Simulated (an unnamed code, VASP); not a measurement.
Two plane-wave programs on Nb6HN6

```
Nb N H
1.0
     6.20116    0.00000    0.00000
    -3.10058    5.37036    0.00000
     0.00000    0.00000   24.32903
Nb N H
12 12 2
Direct
  0.16667 0.33333 0.32883
  0.16667 0.83333 0.32883
  0.66667 0.33333 0.32883
  0.66667 0.83333 0.32883
  0.50000 0.50000 0.43288
  0.50000 0.00000 0.43288
  0.00000 0.50000 0.43288
  0.00000 0.00000 0.43288
  0.81919 0.66161 0.54529
  0.82088 0.15862 0.54605
  0.32140 0.66131 0.54838
  0.32789 0.16450 0.52840
  0.33333 0.16667 0.38085
  0.33333 0.66667 0.38085
  0.83333 0.16667 0.38085
  0.83333 0.66667 0.38085
  0.68303 0.34064 0.48386
  0.66405 0.83254 0.48523
  0.15760 0.34388 0.48392
  0.15827 0.81417 0.48388
  0.99165 0.49639 0.58183
  0.99089 0.99507 0.57793
  0.49454 0.50135 0.57970
  0.49481 0.99408 0.57975
  0.15044 0.91948 0.67670
  0.15551 0.84637 0.70082
```

Alike in both runs: task single point; functional PBE; dispersion D3(BJ); k mesh 4 × 4 × 1; occupations gaussian, width 0.1 eV; no spin polarisation.

```csv
,VASP,unnamed code
version,VASP 6.6.1,unnamed code
potentials or method,"VASP PAW PBE potentials, release 64 (Nb_sv, N, H)","scalar-relativistic, plane waves, PAW"
plane-wave cutoff (eV),520,420
valence electrons in the cell,218,218
```

VASP gave:

```
gap on the k mesh at the Fermi level (eV)  : none
rms of the force components (eV/Å)         : 0.381
work function, face that differs most (eV) : 5.60
```

What did the unnamed code give for the same quantities?

gap on the k mesh at the Fermi level (eV): none; rms of the force components (eV/Å): 0.379; work function, face that differs most (eV): 5.59.

A gap of «none» marks a metal or a gap that the smearing closes.

Run times:

|  | VASP | unnamed code |
| --- | --- | --- |
| wall time | not given | 38 s |
| run on | 1 core | 4 threads |
| processor | AMD EPYC 9755 | Arm Neoverse V1 |
| launch command | `mpirun -np 1 vasp_std > vasp.out` | `dft run input.yaml --threads 4 --pin off --max-ram 10240MiB --backend cpu --events-out ev --progress --plain --runs-dir out` |

Each run was timed once on a shared host, so it is rough. A time includes anything else that the run computed. The unnamed code was a development build. These times show the scale of the cost.
